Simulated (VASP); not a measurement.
# AlGa3N4 (P1) in VASP: further runs

The runs below take AlGa3N4 through single point, with LDA.

Everything below comes from runs of VASP 6.6.1. Logs are shortened: lines on timing, memory, paths and dates and some standing lists are left out, and cuts for length are marked.

## 1. The cell of the first run

The typed cell holds 8 atoms: a = 4.472 Å, b = 4.472 Å, c = 4.472 Å, α = 90.00°, β = 90.00°, γ = 90.00°.

## 2. Single point, LDA (atoms moved at random)

INCAR

```
SYSTEM = AlGa3N4
PREC = Accurate
ENCUT = 520
EDIFF = 1E-6
ISMEAR = 0
SIGMA = 0.05
LREAL = .False.
LASPH = .True.
NELM = 60
ALGO = Normal
ISIF = 2
LWAVE = .False.
LCHARG = .False.
NBANDS = 41
```

KPOINTS

```
Automatic mesh
0
Gamma
  6 6 6
  0 0 0
```

POSCAR

```
AlGa3N4
1.0
    4.4716853600      0.0000000000      0.0000000000
    0.0000000000      4.4716853600      0.0000000000
    0.0000000000      0.0000000000      4.4716853600
Al Ga N
1 3 4
Direct
    0.0212385772      0.0125482985     -0.0437705276
    0.4695322478      0.5250191167     -0.0294313235
    0.5150313739     -0.0098586481      0.5244618095
   -0.0081558575      0.5158746354      0.5077858948
    0.7604431513      0.7260774905      0.2592450409
    0.7500640009      0.2232658623      0.7697045795
    0.2424721442      0.7704565832      0.7692404202
    0.2493743622      0.2366166615      0.2427641062
```

Potentials or basis: VASP PAW LDA potentials, release 64 (Al, Ga_d, N).

Launch:

```bash
$ cat potpaw_LDA.64/Al/POTCAR potpaw_LDA.64/Ga_d/POTCAR potpaw_LDA.64/N/POTCAR > POTCAR
$ mpirun -np 1 vasp_std > vasp.out
```

OUTCAR:

```text
SYSTEM = AlGa3N4
   PREC = Accurate
   ENCUT = 520
   EDIFF = 1E-6
   ISMEAR = 0
   LREAL = .False.
   LASPH = .True.
   NELM = 60
   ISIF = 2

 ion  position               nearest neighbor table
   1  0.021  0.013  0.956-   7 1.69   6 1.75   8 1.92   5 2.20   3 2.93   2 2.96   3 2.98   4 3.00
                             4 3.02   2 3.05
   2  0.470  0.525  0.971-   7 1.75   8 2.03   5 2.04   6 2.05   3 2.89   1 2.96   1 3.05
   3  0.515  0.990  0.524-   6 1.84   7 1.91   5 2.00   8 2.05   2 2.89   1 2.93   1 2.98
   4  0.992  0.516  0.508-   5 1.79   7 1.98   6 2.06   8 2.07   1 3.00   1 3.02
   5  0.760  0.726  0.259-   4 1.79   3 2.00   2 2.04   1 2.20
   6  0.750  0.223  0.770-   1 1.75   3 1.84   2 2.05   4 2.06
   7  0.242  0.770  0.769-   1 1.69   2 1.75   3 1.91   4 1.98
   8  0.249  0.237  0.243-   1 1.92   2 2.03   3 2.05   4 2.07

  LATTYP: Found a simple cubic cell.
 ALAT       =     4.4716853600

  Lattice vectors:

 A1 = (   4.4716853600,   0.0000000000,   0.0000000000)
 A2 = (   0.0000000000,   4.4716853600,   0.0000000000)
 A3 = (   0.0000000000,   0.0000000000,   4.4716853600)

Analysis of symmetry for initial positions (statically):
=====================================================================
 Subroutine PRICEL returns:
 Original cell was already a primitive cell.

 Routine SETGRP: Setting up the symmetry group for a
 simple cubic supercell.

 Subroutine GETGRP returns: Found  1 space group operations
 (whereof  1 operations were pure point group operations)
 out of a pool of 48 trial point group operations.

The static configuration has the point symmetry C_1 .

Analysis of symmetry for dynamics (positions and initial velocities):
=====================================================================
 Subroutine PRICEL returns:
 Original cell was already a primitive cell.

 Routine SETGRP: Setting up the symmetry group for a
 simple cubic supercell.

 Subroutine GETGRP returns: Found  1 space group operations
 (whereof  1 operations were pure point group operations)
 out of a pool of 48 trial point group operations.

The dynamic configuration has the point symmetry C_1 .

 Subroutine INISYM returns: Found  1 space group operations
 (whereof  1 operations are pure point group operations),
 and found     1 'primitive' translations

----------------------------------------------------------------------------------------

                                     Primitive cell

  volume of cell :      89.4157

  direct lattice vectors                    reciprocal lattice vectors
     4.471685360  0.000000000  0.000000000     0.223629330  0.000000000  0.000000000
     0.000000000  4.471685360  0.000000000     0.000000000  0.223629330  0.000000000
     0.000000000  0.000000000  4.471685360     0.000000000  0.000000000  0.223629330

  length of vectors
     4.471685360  4.471685360  4.471685360     0.223629330  0.223629330  0.223629330

  position of ions in fractional coordinates (direct lattice)
     0.021238577  0.012548299  0.956229472
     0.469532248  0.525019117  0.970568677
     0.515031374  0.990141352  0.524461809
     0.991844142  0.515874635  0.507785895
     0.760443151  0.726077491  0.259245041
     0.750064001  0.223265862  0.769704580
     0.242472144  0.770456583  0.769240420
     0.249374362  0.236616662  0.242764106

  ion indices of the primitive-cell ions
   primitive index   ion index
                 1           1
                 2           2
                 3           3
                 4           4
                 5           5
                 6           6
                 7           7
                 8           8

----------------------------------------------------------------------------------------

 KPOINTS: Automatic mesh

Automatic generation of k-mesh.
 Grid dimensions read from file:
 generate k-points for:    6    6    6

 Generating k-lattice:

  Cartesian coordinates                     Fractional coordinates (reciprocal lattice)
     0.037271555  0.000000000  0.000000000     0.166666667  0.000000000  0.000000000
     0.000000000  0.037271555  0.000000000     0.000000000  0.166666667  0.000000000
     0.000000000  0.000000000  0.037271555     0.000000000  0.000000000  0.166666667

  Length of vectors
     0.037271555  0.037271555  0.037271555

  Shift w.r.t. Gamma in fractional coordinates (k-lattice)
     0.000000000  0.000000000  0.000000000

 Subroutine IBZKPT returns following result:
 ===========================================

 Found    112 irreducible k-points:

 Following reciprocal coordinates:
            Coordinates               Weight
  0.000000  0.000000  0.000000      1.000000
  0.166667  0.000000  0.000000      2.000000
  0.000000  0.166667  0.000000      2.000000
  0.000000  0.000000  0.166667      2.000000
  0.333333  0.000000  0.000000      2.000000
  0.000000  0.333333  0.000000      2.000000
[... 16 lines left out ...]
  0.000000 -0.333333  0.166667      2.000000
 -0.166667  0.000000  0.333333      2.000000
 [... further k-points ...]
   k-points           NKPTS =    112   k-points in BZ     NKDIM =    112   number of bands    NBANDS=     41
   number of dos      NEDOS =    301   number of ions     NIONS =      8
   total plane-waves  NPLWV =  46656
   dimension x,y,z NGX =    36 NGY =   36 NGZ =   36
   dimension x,y,z NGXF=    72 NGYF=   72 NGZF=   72
   ions per type =               1   3   4
   NGX,Y,Z   is equivalent  to a cutoff of  13.38, 13.38, 13.38 a.u.
   NGXF,Y,Z  is equivalent  to a cutoff of  26.77, 26.77, 26.77 a.u.
 SYSTEM =  AlGa3N4
   PREC   = accura    normal or accurate (medium, high low for compatibility)
   ISTART =      0    job   : 0-new  1-cont  2-samecut
   ICHARG =      2    charge: 1-file 2-atom 10-const
   ISPIN  =      1    spin polarized calculation?
   LNONCOLLINEAR =      F non collinear calculations
   LSORBIT =      F    spin-orbit coupling
   LASPH  =      T    aspherical Exc in radial PAW
   ENCUT  =  520.0 eV  38.22 Ry    6.18 a.u.   8.31  8.31  8.31*2*pi/ulx,y,z
   NELM   =     60;   NELMIN=  2; NELMDL= -5     # of ELM steps
   EDIFF  = 0.1E-05   stopping-criterion for ELM
   LREAL  =      F    real-space projection
   EDIFFG = 0.1E-04   stopping-criterion for IOM
   NSW    =      0    number of steps for IOM
   IBRION =     -1    ionic relax: 0-MD 1-quasi-New 2-CG
   NFREE  =      0    steps in history (QN), initial steepest desc. (CG)
   ISIF   =      2    stress and relaxation
   ISYM   =      2    0-nonsym 1-usesym 2-fastsym
   POTIM  = 0.5000    time-step for ionic-motion
   TEBEG  =    0.0;   TEEND  =   0.0 temperature during run
   PSTRESS=    0.0 pullay stress
   NELECT =      62.0000    total number of electrons
   NUPDOWN=      -1.0000    fix difference up-down
   EMIN   =  10.00;   EMAX   =-10.00  energy-range for DOS
   EFERMI =   0.00;   METHOD = LEGACY
   ISMEAR =     0;   SIGMA  =   0.05  broadening in eV -4-tet -1-fermi 0-gaus
   EFERMI_NEDOS =   21; number of points for ismear=-14 and -15
   IALGO  =     38    algorithm
   IMIX   =      4    mixing-type and parameters
     AMIX     =   0.40;   BMIX     =  1.00
     AMIX_MAG =   1.60;   BMIX_MAG =  1.00
  volume/ion in A,a.u.               =      11.18        75.43
  Fermi-wavevector in a.u.,A,eV,Ry     =   1.448997  2.738207 28.566688  2.099592
  Thomas-Fermi vector in A             =   2.566774
   LORBIT       =      0    0 simple, 1 ext, 2 COOP (PROOUT), +10 PAW based schemes
   GGA     = CA    functional components
   LHFCALC =     F    Hartree Fock is set to
   AEXX    =    0.0000 exact exchange contribution
   IVDW    =     0    specifies the selected vdW correction
   LEPSILON=     F    determine dielectric tensor
   LRPA    =     F    only Hartree local field effects (RPA)
 non-spin polarized calculation
 Gauss-broadening in eV      SIGMA  =   0.05
  energy-cutoff  :      520.00
  volume of cell :       89.42
 maximum number of plane-waves:      2469
 NGX is ok and might be reduce to    36

 number of electron      61.9999996 magnetization

 Free energy of the ion-electron system (eV)
  ---------------------------------------------------
  ext. energy  EPLUGINS =         0.00000000
  ---------------------------------------------------
  free energy    TOTEN  =       -55.97248678 eV

  energy without entropy =      -55.97248678  energy(sigma->0) =      -55.97248678

 E-fermi :   5.7307     XC(G=0): -11.9174

 val. band max:        5.5109463984   @ k =  -0.1667   0.1667   0.0000
 cond. band min:       7.0374775483   @ k =   0.0000   0.0000   0.0000
 fundamental gap:      1.5265311499
 Fermi energy:         5.7306862629

 k-point     1 :       0.0000    0.0000    0.0000
  band No.  band energies     occupation
      1     -11.1046      2.00000
      2      -9.7098      2.00000
      3      -9.3358      2.00000
      4      -8.8975      2.00000
      5      -8.3714      2.00000
      6      -8.3473      2.00000
[... 33 lines left out ...]
     40      15.7941      0.00000
     41      16.1435      0.00000

 k-point     2 :       0.1667    0.0000    0.0000
  band No.  band energies     occupation
      1     -11.0388      2.00000
      2      -9.7099      2.00000
      3      -9.3308      2.00000
      4      -8.8857      2.00000
      5      -8.3672      2.00000
      6      -8.3390      2.00000
[... 33 lines left out ...]
     40      15.8604      0.00000
     41      16.0755      0.00000

 k-point     3 :       0.0000    0.1667    0.0000
  band No.  band energies     occupation
      1     -11.0416      2.00000
      2      -9.7009      2.00000
      3      -9.3396      2.00000
      4      -8.8830      2.00000
      5      -8.3691      2.00000
      6      -8.3420      2.00000
[... 875 lines left out ...]
      2      -9.6594      2.00000
      3      -9.3569      2.00000
      4      -8.8274      2.00000
      5      -8.3655      2.00000
      6      -8.3229      2.00000
[... 33 lines left out ...]
     40      15.1457      0.00000
     41      15.3433      0.00000

 k-point    24 :      -0.1667    0.0000    0.3333
  band No.  band energies     occupation
      1     -10.9009      2.00000
      2      -9.6305      2.00000
      3      -9.3663      2.00000
      4      -8.8307      2.00000
      5      -8.3617      2.00000
      6      -8.3105      2.00000
[... 33 lines left out ...]
     40      15.5318      0.00000
     41      15.8640      0.00000

 [... further k-points ...]

------------------------ aborting loop because EDIFF is reached ----------------------------------------

  FORCE on cell =-STRESS in cart. coord.  units (eV):
  Direction    XX          YY          ZZ          XY          YZ          ZX
  --------------------------------------------------------------------------------------
  -------------------------------------------------------------------------------------
  Total        3.0514575      2.3172537     -0.8804681     -4.8318786     -1.2052802      2.6163319
  in kB       54.6769400     41.5212528    -15.7764942    -86.5790628    -21.5965760     46.8802262
  external PRESSURE =      26.8072329 kB  Pullay stress =       0.0000000 kB

 VOLUME and BASIS-vectors are now :
 -----------------------------------------------------------------------------
  energy-cutoff  :      520.00
  volume of cell :       89.42
      direct lattice vectors                 reciprocal lattice vectors
     4.471685360  0.000000000  0.000000000     0.223629330  0.000000000  0.000000000
     0.000000000  4.471685360  0.000000000     0.000000000  0.223629330  0.000000000
     0.000000000  0.000000000  4.471685360     0.000000000  0.000000000  0.223629330

 POSITION                                       TOTAL-FORCE (eV/Angst)
 -----------------------------------------------------------------------------------
      0.09497      0.05611      4.27596        -1.806042      1.110014      5.925289
      2.09960      2.34772      4.34008         3.194602     -3.477668      4.293691
      2.30306      4.42760      2.34523        -0.339089      0.476149     -3.513376
      4.43521      2.30683      2.27066         1.027495     -2.628223     -0.500961
      3.40046      3.24679      1.15926        -1.587928      2.239819     -1.931743
      3.35405      0.99837      3.44188        -0.575713      2.965950     -0.942741
      1.08426      3.44524      3.43980         0.120943     -1.289425     -3.658280
      1.11512      1.05808      1.08556        -0.034269      0.603385      0.328122
 -----------------------------------------------------------------------------------
    total drift:                                0.000328      0.000350     -0.000033

  FREE ENERGIE OF THE ION-ELECTRON SYSTEM (eV)
  ---------------------------------------------------
  free  energy   TOTEN  =       -55.9724867788 eV

  energy  without entropy=      -55.9724867788  energy(sigma->0) =      -55.97248678
```

Wall time 2.9 min (1 thread of Intel Xeon 6975P-C (Granite Rapids), shared host); peak memory 0.41 GiB.

What came out:

```
Free energy            : -55.9725 eV
Pressure               : 2.7 GPa
Largest force          : 6.382 eV/Å
Band gap on the k mesh : 1.53 eV (least direct gap 1.53 eV)
```

Forces in eV/Å, atoms in the order of the input:
```
Al  -1.806  1.110  5.925
Ga   3.195 -3.478  4.294
Ga  -0.339  0.476 -3.513
Ga   1.027 -2.628 -0.501
N   -1.588  2.240 -1.932
N   -0.576  2.966 -0.943
N    0.121 -1.289 -3.658
N   -0.034  0.603  0.328
```

Levels at points of the mesh, in eV from the valence-band top:
| k point | band 29 | band 30 | band 31 | band 32 | band 33 | band 34 |
| --- | --- | --- | --- | --- | --- | --- |
| (0.00, 0.00, 0.00) | -0.57 | -0.15 | -0.01 | 1.53 | 2.05 | 3.04 |
| (0.50, 0.00, 0.00) | -1.61 | -1.40 | -1.22 | 3.68 | 4.02 | 5.64 |
| (0.00, 0.50, 0.00) | -1.62 | -1.55 | -1.03 | 3.85 | 4.17 | 5.66 |
| (0.00, 0.00, 0.50) | -2.21 | -0.87 | -0.79 | 3.80 | 4.85 | 5.01 |
| (0.50, 0.50, 0.00) | -1.83 | -0.57 | -0.22 | 5.12 | 5.40 | 6.32 |
| (0.00, 0.50, 0.50) | -1.23 | -1.02 | -0.60 | 5.38 | 5.96 | 6.16 |
| (0.50, 0.00, 0.50) | -1.42 | -1.10 | -0.46 | 5.54 | 5.59 | 6.15 |
| (0.50, 0.50, 0.50) | -0.65 | -0.38 | -0.14 | 3.98 | 4.40 | 4.55 |

Caveat: the cell differs from its parent crystal (atoms moved at random); the stress differs along the axes, from -2 to 5 GPa; forces of over 1 eV/Å act on the atoms, so gaps and moduli don't describe the material at rest.

## 3. Single point, LDA (atoms moved at random)

INCAR

```
SYSTEM = AlGa3N4
ALGO     = Normal         ! electronic algorithm
EDIFF    = 1E-6           ! SCF threshold, eV
ENCUT    = 520            ! plane-wave cutoff, eV
GGA      = CA             ! functional
ISIF     = 2              ! what is computed and relaxed
ISMEAR   = 0              ! smearing method
LASPH    = .TRUE.         ! aspherical terms in the spheres
LCHARG   = .TRUE.         ! write CHGCAR
LELF     = .TRUE.         ! ELF
LREAL    = .FALSE.        ! projectors in reciprocal space
LVHAR    = .TRUE.       
LWAVE    = .FALSE.        ! write WAVECAR
NBANDS   = 41             ! bands
NELM     = 80             ! most SCF steps
PREC     = Accurate       ! precision mode
SIGMA    = 0.05           ! smearing width, eV
```

KPOINTS

```
k-points
0
G
  6 6 6
  0 0 0
```

POSCAR

```
AlGa3N4
1.0
    4.4716853600      0.0000000000      0.0000000000
    0.0000000000      4.4716853600      0.0000000000
    0.0000000000      0.0000000000      4.4716853600
Al Ga N
1 3 4
Direct
   -0.0607151934     -0.1268333710      0.0269017293
    0.5093916250      0.6089654161     -0.0030637965
    0.5135839473      0.0002061072      0.5528659253
    0.1191426421      0.4311151339      0.4749403927
    0.7678828962      0.7203403801      0.1953063310
    0.7361853778      0.3151655662      0.7175417743
    0.2127054161      0.8109664305      0.7864871487
    0.2018232889      0.2400743370      0.2490204952
```

Potentials or basis: VASP PAW LDA potentials, release 64 (Al, Ga_d, N).

Launch:

```bash
$ cat potpaw_LDA.64/Al/POTCAR potpaw_LDA.64/Ga_d/POTCAR potpaw_LDA.64/N/POTCAR > POTCAR
$ mpirun -np 1 vasp_std > vasp.out
```

Run time: 3.2 min. Hardware: 1 thread of Intel Xeon 6975P-C (Granite Rapids), shared host; peak memory 0.41 GiB.

The run converged. Its results:

```yaml
Free_energy: -37.3854 eV
Pressure: 66.8 GPa
Largest_force: 42.233 eV/Å
Band_gap_on_the_k_mesh: 0.18 eV (least direct gap 0.42 eV)
```

Forces on the atoms (eV/Å):
```
Al   24.539  27.466 -20.666
Ga   -9.216  -8.926  -6.024
Ga   -0.085   1.932  -2.078
Ga  -11.367  18.521  23.249
N   -17.425 -16.047  31.235
N     0.217  -0.959   0.683
N     3.634  -2.821  -4.847
N     9.702 -19.166 -21.551
```

Stress tensor (GPa, compression positive):
```
 67.53  24.79 -36.26
 24.79  48.12   4.97
-36.26   4.97  84.85
```

Levels at points of the mesh, in eV from the valence-band top:
```csv
k point,band 28,band 29,band 30,band 31,band 32,band 33,band 34,band 35
"(0.00, 0.00, 0.00)",-2.20,-1.13,-0.64,-0.24,0.18,1.34,2.25,3.85
"(0.50, 0.00, 0.00)",-2.17,-1.90,-1.59,-1.02,1.73,2.31,4.55,5.22
"(0.00, 0.50, 0.00)",-3.37,-2.41,-0.78,-0.72,2.64,3.61,4.06,4.70
"(0.00, 0.00, 0.50)",-2.27,-1.77,-1.26,-1.21,1.96,3.07,3.87,4.73
"(0.50, 0.50, 0.00)",-2.17,-1.62,-0.89,-0.57,3.26,4.13,5.24,5.45
"(0.00, 0.50, 0.50)",-2.07,-1.51,-1.41,-0.46,2.98,3.35,4.18,4.69
"(0.50, 0.00, 0.50)",-2.65,-2.29,-0.46,-0.05,2.45,4.22,4.76,5.18
"(0.50, 0.50, 0.50)",-1.44,-1.34,-0.53,0.00,2.41,3.23,4.02,4.26
```

Caveat: the cell differs from its parent crystal (atoms moved at random); atoms lie so close that the PAW spheres overlap strongly, which falsifies energies and pressures; the stress differs along the axes, from 48 to 85 GPa; semilocal functionals underestimate gaps, and a narrow one can read as zero; forces of over 1 eV/Å act on the atoms, so gaps and moduli don't describe the material at rest. A k mesh can miss the band edges.
